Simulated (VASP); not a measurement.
# Si (Fd-3m) in VASP: relaxation of cell and atoms with PBE

Aim: the relaxation of cell and atoms of Si with PBE.

Program: VASP 6.6.1. These are calculated values, not measurements. Logs are shortened: lines on timing, memory, paths and dates and some standing lists are left out, and cuts for length are marked.

## 1. The cell of the first run

It takes space group Fd-3m (No. 227, cubic). The conventional cell has a = 5.492 Å, b = 5.492 Å, c = 5.492 Å, α = 90.00°, β = 90.00°, γ = 90.00°. Within 3.1 Å of Si (site symmetry -43m) lie 4 Si at 2.38 Å.

## 2. Relaxation of cell and atoms, PBE

File INCAR:

```
SYSTEM = Si
  ALGO = Normal
  EDIFF = 1E-7
  EDIFFG = -0.003
  ENCUT = 500
  GGA = PE
  GGA_COMPAT = .FALSE.
  IBRION = 2
  ISIF = 3
  ISMEAR = 0
  LASPH = .TRUE.
  LCHARG = .FALSE.
  LREAL = .FALSE.
  LWAVE = .FALSE.
  NELM = 120
  NELMIN = 4
  NSW = 50
  PREC = Accurate
  SIGMA = 0.02
```

File KPOINTS:

```
k-points
0
G
  8 8 8
  0 0 0
```

File POSCAR:

```
Si
1.0
    0.0000000000      2.7460490959      2.7460490959
    2.7460490959      0.0000000000      2.7460490959
    2.7460490959      2.7460490959      0.0000000000
Si
2
Direct
    0.0000000000      0.0000000000      0.0000000000
    0.2500000000      0.2500000000      0.2500000000
```

Potentials or basis: VASP PAW PBE potentials, release 64 (Si).

On the command line:

```bash
> cat potpaw_PBE.64/Si/POTCAR > POTCAR
> mpirun -np 1 vasp_std > vasp.out
```

OUTCAR:

```text
SYSTEM = Si
   EDIFF = 1E-7
   EDIFFG = -0.003
   ENCUT = 500
   GGA = PE
   IBRION = 2
   ISIF = 3
   ISMEAR = 0
   LASPH = .TRUE.
   LREAL = .FALSE.
   NELM = 120
   NELMIN = 4
   NSW = 50
   PREC = Accurate

 ion  position               nearest neighbor table
   1  0.000  0.000  0.000-   2 2.38   2 2.38   2 2.38   2 2.38
   2  0.250  0.250  0.250-   1 2.38   1 2.38   1 2.38   1 2.38

  LATTYP: Found a face centered cubic cell.
 ALAT       =     5.4920981918

  Lattice vectors:

 A1 = (   0.0000000000,   2.7460490959,   2.7460490959)
 A2 = (   2.7460490959,   0.0000000000,   2.7460490959)
 A3 = (   2.7460490959,   2.7460490959,   0.0000000000)

Analysis of symmetry for initial positions (statically):
=====================================================================
 Subroutine PRICEL returns:
 Original cell was already a primitive cell.

 Routine SETGRP: Setting up the symmetry group for a
 face centered cubic supercell.

 Subroutine GETGRP returns: Found 48 space group operations
 (whereof 24 operations were pure point group operations)
 out of a pool of 48 trial point group operations.

The static configuration has the point symmetry T_d .
 The point group associated with its full space group is O_h .

Analysis of symmetry for dynamics (positions and initial velocities):
=====================================================================
 Subroutine PRICEL returns:
 Original cell was already a primitive cell.

 Routine SETGRP: Setting up the symmetry group for a
 face centered cubic supercell.

 Subroutine GETGRP returns: Found 48 space group operations
 (whereof 24 operations were pure point group operations)
 out of a pool of 48 trial point group operations.

The dynamic configuration has the point symmetry T_d .
 The point group associated with its full space group is O_h .

 Subroutine INISYM returns: Found 48 space group operations
 (whereof 24 operations are pure point group operations),
 and found     1 'primitive' translations

----------------------------------------------------------------------------------------

                                     Primitive cell

  volume of cell :      41.4147

  direct lattice vectors                    reciprocal lattice vectors
     0.000000000  2.746049096  2.746049096    -0.182079774  0.182079774  0.182079774
     2.746049096  0.000000000  2.746049096     0.182079774 -0.182079774  0.182079774
     2.746049096  2.746049096  0.000000000     0.182079774  0.182079774 -0.182079774

  length of vectors
     3.883499874  3.883499874  3.883499874     0.315371420  0.315371420  0.315371420

  position of ions in fractional coordinates (direct lattice)
     0.000000000  0.000000000  0.000000000
     0.250000000  0.250000000  0.250000000

  ion indices of the primitive-cell ions
   primitive index   ion index
                 1           1
                 2           2

----------------------------------------------------------------------------------------

 KPOINTS: k-points

Automatic generation of k-mesh.
 Grid dimensions read from file:
 generate k-points for:    8    8    8

 Generating k-lattice:

  Cartesian coordinates                     Fractional coordinates (reciprocal lattice)
    -0.022759972  0.022759972  0.022759972     0.125000000  0.000000000  0.000000000
     0.022759972 -0.022759972  0.022759972     0.000000000  0.125000000  0.000000000
     0.022759972  0.022759972 -0.022759972     0.000000000  0.000000000  0.125000000

  Length of vectors
     0.039421428  0.039421428  0.039421428

  Shift w.r.t. Gamma in fractional coordinates (k-lattice)
     0.000000000  0.000000000  0.000000000

 Subroutine IBZKPT returns following result:
 ===========================================

 Found     29 irreducible k-points:

 Following reciprocal coordinates:
            Coordinates               Weight
  0.000000  0.000000  0.000000      1.000000
  0.125000  0.000000  0.000000      8.000000
  0.250000  0.000000  0.000000      8.000000
  0.375000  0.000000  0.000000      8.000000
  0.500000  0.000000  0.000000      4.000000
  0.125000  0.125000  0.000000      6.000000
[... 16 lines left out ...]
  0.500000  0.250000  0.125000     48.000000
 -0.375000  0.250000  0.125000     24.000000
 [... further k-points ...]
   k-points           NKPTS =     29   k-points in BZ     NKDIM =     29   number of bands    NBANDS=      8
   number of dos      NEDOS =    301   number of ions     NIONS =      2
   total plane-waves  NPLWV =  21952
   dimension x,y,z NGX =    28 NGY =   28 NGZ =   28
   dimension x,y,z NGXF=    56 NGYF=   56 NGZF=   56
   ions per type =               2
   NGX,Y,Z   is equivalent  to a cutoff of  11.99, 11.99, 11.99 a.u.
   NGXF,Y,Z  is equivalent  to a cutoff of  23.97, 23.97, 23.97 a.u.
 SYSTEM =  Si
   PREC   = accura    normal or accurate (medium, high low for compatibility)
   ISTART =      0    job   : 0-new  1-cont  2-samecut
   ICHARG =      2    charge: 1-file 2-atom 10-const
   ISPIN  =      1    spin polarized calculation?
   LNONCOLLINEAR =      F non collinear calculations
   LSORBIT =      F    spin-orbit coupling
   LASPH  =      T    aspherical Exc in radial PAW
   ENCUT  =  500.0 eV  36.75 Ry    6.06 a.u.   7.08  7.08  7.08*2*pi/ulx,y,z
   NELM   =    120;   NELMIN=  4; NELMDL= -5     # of ELM steps
   EDIFF  = 0.1E-06   stopping-criterion for ELM
   LREAL  =      F    real-space projection
   EDIFFG = -.3E-02   stopping-criterion for IOM
   NSW    =     50    number of steps for IOM
   IBRION =      2    ionic relax: 0-MD 1-quasi-New 2-CG
   NFREE  =      1    steps in history (QN), initial steepest desc. (CG)
   ISIF   =      3    stress and relaxation
   ISYM   =      2    0-nonsym 1-usesym 2-fastsym
   POTIM  = 0.5000    time-step for ionic-motion
   TEBEG  =    0.0;   TEEND  =   0.0 temperature during run
   PSTRESS=    0.0 pullay stress
   NELECT =       8.0000    total number of electrons
   NUPDOWN=      -1.0000    fix difference up-down
   EMIN   =  10.00;   EMAX   =-10.00  energy-range for DOS
   EFERMI =   0.00;   METHOD = LEGACY
   ISMEAR =     0;   SIGMA  =   0.02  broadening in eV -4-tet -1-fermi 0-gaus
   EFERMI_NEDOS =   21; number of points for ismear=-14 and -15
   IALGO  =     38    algorithm
   IMIX   =      4    mixing-type and parameters
     AMIX     =   0.40;   BMIX     =  1.00
     AMIX_MAG =   1.60;   BMIX_MAG =  1.00
  volume/ion in A,a.u.               =      20.71       139.74
  Fermi-wavevector in a.u.,A,eV,Ry     =   0.946353  1.788348 12.185162  0.895584
  Thomas-Fermi vector in A             =   2.074343
   LORBIT       =      0    0 simple, 1 ext, 2 COOP (PROOUT), +10 PAW based schemes
   GGA     = PE    functional components
   LHFCALC =     F    Hartree Fock is set to
   AEXX    =    0.0000 exact exchange contribution
   IVDW    =     0    specifies the selected vdW correction
   LEPSILON=     F    determine dielectric tensor
   LRPA    =     F    only Hartree local field effects (RPA)
 conjugate gradient relaxation of ions
 non-spin polarized calculation
 Gauss-broadening in eV      SIGMA  =   0.02
  energy-cutoff  :      500.00
  volume of cell :       41.41
 maximum number of plane-waves:      1067
   NGX = 15   NGY = 15   NGZ = 15

--------------------------------------- Ionic step        1  -------------------------------------------

 number of electron       7.9999999 magnetization

 Free energy of the ion-electron system (eV)
  ---------------------------------------------------
  ext. energy  EPLUGINS =         0.00000000
  ---------------------------------------------------
  free energy    TOTEN  =       -10.84424725 eV

  energy without entropy =      -10.84424725  energy(sigma->0) =      -10.84424725

------------------------ aborting loop because EDIFF is reached ----------------------------------------

  FORCE on cell =-STRESS in cart. coord.  units (eV):
  Direction    XX          YY          ZZ          XY          YZ          ZX
  --------------------------------------------------------------------------------------
  -------------------------------------------------------------------------------------
  Total       -0.2871426     -0.2871426     -0.2871426      0.0000000      0.0000000     -0.0000000
  in kB      -11.1084457    -11.1084457    -11.1084457      0.0000000      0.0000000     -0.0000000
  external PRESSURE =     -11.1084457 kB  Pullay stress =       0.0000000 kB
[... 57 lines left out ...]
  energy  without entropy=      -10.8453848082  energy(sigma->0) =      -10.84538481

--------------------------------------- Ionic step        3  -------------------------------------------

 number of electron       8.0000000 magnetization

 Free energy of the ion-electron system (eV)
  ---------------------------------------------------
  ext. energy  EPLUGINS =         0.00000000
  ---------------------------------------------------
  free energy    TOTEN  =       -10.84611235 eV

  energy without entropy =      -10.84611235  energy(sigma->0) =      -10.84611235

 E-fermi :   5.7261     XC(G=0):  -9.3268

 val. band max:        5.6184729372   @ k =   0.0000   0.0000   0.0000
 cond. band min:       6.2683576508   @ k =   0.3750   0.3750   0.0000
 fundamental gap:      0.6498847136
 Fermi energy:         5.7261420795

 k-point     1 :       0.0000    0.0000    0.0000
  band No.  band energies     occupation
      1      -6.1971      2.00000
      2       5.6185      2.00000
      3       5.6185      2.00000
      4       5.6185      2.00000
      5       8.1749      0.00000
      6       8.1749      0.00000
      7       8.1749      0.00000
      8       8.7536      0.00000
[... 243 lines left out ...]
 k-point    24 :      -0.3750    0.2500    0.1250
  band No.  band energies     occupation
      1      -3.3882      2.00000
      2      -1.0893      2.00000
      3       2.2306      2.00000
      4       3.5075      2.00000
      5       8.6424      0.00000
      6       8.7645      0.00000
      7      11.4657      0.00000
      8      12.6849      0.00000

 [... further k-points ...]

------------------------ aborting loop because EDIFF is reached ----------------------------------------

  FORCE on cell =-STRESS in cart. coord.  units (eV):
  Direction    XX          YY          ZZ          XY          YZ          ZX
  --------------------------------------------------------------------------------------
  -------------------------------------------------------------------------------------
  Total        0.0016413      0.0016413      0.0016413     -0.0000000      0.0000000     -0.0000000
  in kB        0.0643203      0.0643203      0.0643203     -0.0000000      0.0000000     -0.0000000
  external PRESSURE =       0.0643203 kB  Pullay stress =       0.0000000 kB
[... 17 lines left out ...]
  FREE ENERGIE OF THE ION-ELECTRON SYSTEM (eV)
  ---------------------------------------------------
  free  energy   TOTEN  =       -10.8461123508 eV

  energy  without entropy=      -10.8461123508  energy(sigma->0) =      -10.84611235

 reached required accuracy - stopping structural energy minimisation
```

Run time: 15 s. Hardware: 1 thread of Intel Xeon 8481C, shared host; peak memory 0.15 GiB.

Results:

- Free energy: -10.8461 eV
- Relaxed volume: 20.44 Å³/atom
- Relaxed cell: a = 3.867 Å, b = 3.867 Å, c = 3.867 Å, α = 60.00°, β = 60.00°, γ = 60.00°
- Space group after relaxing (to 0.1 Å): Fd-3m (No. 227)
- Energy gained by relaxing: 0.9 meV/atom
- Ionic steps: 3
- Pressure after relaxing: 0.0 GPa
- Band gap on the k mesh: 0.65 eV (least direct gap 2.56 eV)

The path:
```tsv
step	energy change (eV)	largest force (eV/Å)	pressure (GPa)	volume (Å³)
1	0.0000	0.0000	-1.11	41.41
2	-0.0011	0.0000	0.73	40.56
3	-0.0019	0.0000	0.01	40.88
```

Final structure:
```
Si
1.0
     0.00000    2.73427    2.73427
     2.73427    0.00000    2.73427
     2.73427    2.73427    0.00000
Si
2
Direct
  0.00000 0.00000 0.00000
  0.25000 0.25000 0.25000
```

A k mesh can miss the band edges. As with any semilocal functional, this PBE gap is likely too small.
